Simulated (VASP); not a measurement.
Crystal: Li2ClF.

```
F Li Cl
1.0
     3.29969    0.00000    0.00000
     0.00000    3.34315    0.00000
     0.00000    0.00000    4.60128
F Li Cl
1 2 1
Direct
  0.00000 0.00000 0.00000
  0.00000 0.00000 0.50000
  0.50000 0.50000 0.00000
  0.50000 0.50000 0.50000
```

This cell differs from its parent crystal: uniaxial x strain -1.3%.

Base run:

```yaml
Program: VASP 6.6.1
Functional: r2SCAN
Potentials_or_basis: VASP PAW PBE potentials, release 64 (F, Li_sv, Cl)
Cutoff: 520 eV
k_mesh: 8 × 8 × 6
Occupations: gaussian, width 0.01 eV
Spin: no spin polarisation
```

Its results: band gap on the k mesh 7.22 eV (least direct gap 7.24 eV).

Q: The run is repeated on the same cell with these changes: functional from r2SCAN to PBE; occupations from gaussian, width 0.01 eV to fermi-dirac, width 0.02 eV. What comes out?

A: Band gap on the k mesh 6.52 eV (least direct gap 6.54 eV).

A k mesh can miss the band edges.

Wall times with 4 atoms in the input: PBE single point, 88 s; r2SCAN single point, 5.7 min. They ran on one MPI rank of Intel Xeon Platinum 8259CL (Skylake/Cascade Lake). Launch command: `mpirun -np 1 vasp_std > vasp.out`. Each time covers all that its run computed. The hosts were shared with other jobs.
